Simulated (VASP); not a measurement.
Write the native input for VASP 6.6.1 that does the following.

```yaml
Task: single point
Functional: r2SCAN
Dispersion: rVV10
Potentials_or_basis: VASP PAW PBE potentials, release 64 (Ga_d, P)
Cutoff: 520 eV
k_mesh: 7 × 7 × 7
Occupations: methfessel-paxton, width 0.01 eV
Spin: no spin polarisation
Dipole_correction: no
Further_INCAR_settings: ALGO = Normal; EDIFF = 1e-07; NBANDS = 16
```

The system is GaP.

```xyz
2
Lattice="0.0121 2.7217 2.7700 2.7206 0.0179 2.7641 2.7164 2.7116 0.0222" Properties=species:S:1:pos:R:3 pbc="T T T"
Ga    0.0000    0.0000    0.0000
P     4.0868    4.0884    4.1672
```

One way to write it, as run:

POSCAR

```
GaP
1.0
    0.0120530000      2.7217190000      2.7699570000
    2.7206280000      0.0179270000      2.7640840000
    2.7163830000      2.7116010000      0.0221720000
Ga P
1 1
Direct
    0.0000000000      0.0000000000      0.0000000000
    0.7500000000      0.7500000000      0.7500000000
```

INCAR.step1

```
ALGO = Normal ; EDIFF = 1E-4
ENCUT = 520 ; GGA = PE
ISMEAR = 1 ; LASPH = T
LCHARG = F ; LREAL = F
LWAVE = T ; NBANDS = 16
NELM = 60 ; PREC = Accurate
SIGMA = 0.01
```

INCAR.step2

```
ALGO = Normal ; BPARAM = 11.95
CPARAM = 0.0093 ; EDIFF = 1E-7
ENCUT = 520 ; ISIF = 2
ISMEAR = 1 ; ISTART = 1
IVDW_NL = 2 ; LASPH = T
LCHARG = F ; LMIXTAU = T
LREAL = F ; LUSE_VDW = T
LWAVE = F ; METAGGA = R2SCAN
NBANDS = 16 ; NELM = 60
PREC = Accurate ; SIGMA = 0.01
```

KPOINTS

```
k-points
0
Gamma
  7 7 7
```

Potentials or basis: VASP PAW PBE potentials, release 64 (Ga_d, P).

The run is started by

```console
$ cat potpaw_PBE.64/Ga_d/POTCAR potpaw_PBE.64/P/POTCAR > POTCAR
$ cp INCAR.step1 INCAR
$ mpirun -np 1 vasp_std > vasp.out
$ cp INCAR.step2 INCAR
$ mpirun -np 1 vasp_std > vasp.out
```

It gave:

```json
{
 "Pressure": "-0.7 GPa",
 "Largest force": "0.088 eV/Å",
 "Band gap on the k mesh": "1.70 eV (least direct gap 2.27 eV)"
}
```

Caveat: the PAW data sets were made with another functional, which shifts forces and pressure a little; an odd mesh through Γ misses points on the zone boundary, where band edges can lie.

It took 14 min on 1 thread of AMD EPYC 7R13, on a shared host, peak memory 0.36 GiB.
